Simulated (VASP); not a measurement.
Write the native input for VASP 6.6.1 that does the following.

```
Task                   : single point
Functional             : PBEsol
Potentials or basis    : VASP PAW PBE potentials, release 64 (Mg, Zn, O)
Cutoff                 : 600 eV
k mesh                 : 4 × 4 × 2
Occupations            : fermi-dirac, width 0.2 eV
Spin                   : no spin polarisation
Hubbard terms          : Zn d U = 2.0 eV
Dipole correction      : no
Further INCAR settings : ALGO = Normal; EDIFF = 1e-06; NBANDS = 31
```

The structure of MgZn2O3 lies in POSCAR:

```
MgZn2O3
1.0
    3.0525990000      0.0000000000      0.0000000000
   -1.5262995000      2.6436282816      0.0000000000
    0.0000000000      0.0000000000      7.4520430000
Mg Zn O
1 2 3
Direct
    0.0000000000      0.0000000000      0.0000000000
    0.3333333333      0.6666666667      0.6684200000
    0.6666666667      0.3333333333      0.3315800000
    0.3333333333      0.6666666667      0.1607000000
    0.6666666667      0.3333333333      0.8393000000
    0.0000000000      0.0000000000      0.5000000000
```

One way to write it, as run:

INCAR

```
PREC = Accurate ; ENCUT = 600
EDIFF = 1E-6 ; ISMEAR = -1
SIGMA = 0.2 ; LREAL = F
LASPH = T ; NELM = 200
ALGO = Normal ; ISIF = 2
LWAVE = F ; LCHARG = T
LDAU = T ; LDAUTYPE = 2
LDAUL = -1 2 -1 ; LDAUU = 0 2 0
LDAUJ = 0 0 0 ; LDAUPRINT = 1
GGA = PS ; LELF = T
LVHAR = T ; NBANDS = 31
GGA_COMPAT = F
```

KPOINTS

```
regular mesh
0
Gamma
  4 4 2
```

Potentials or basis: VASP PAW PBE potentials, release 64 (Mg, Zn, O).

The run is started by

```sh
$ cat potpaw_PBE.64/Mg/POTCAR potpaw_PBE.64/Zn/POTCAR potpaw_PBE.64/O/POTCAR > POTCAR
$ mpirun -np 1 vasp_std > vasp.out
```

Results of the run:

```yaml
Pressure: -9.3 GPa
Largest_force: 0.211 eV/Å
Band_gap_on_the_k_mesh: 1.80 eV
```

Caveat: the k points lie up to 0.59 Å⁻¹ apart; the PAW data sets were made with another functional, which shifts forces and pressure a little.

Wall time 15 s on 1 thread of Intel Xeon 8481C, on a shared host, peak memory 0.19 GiB.
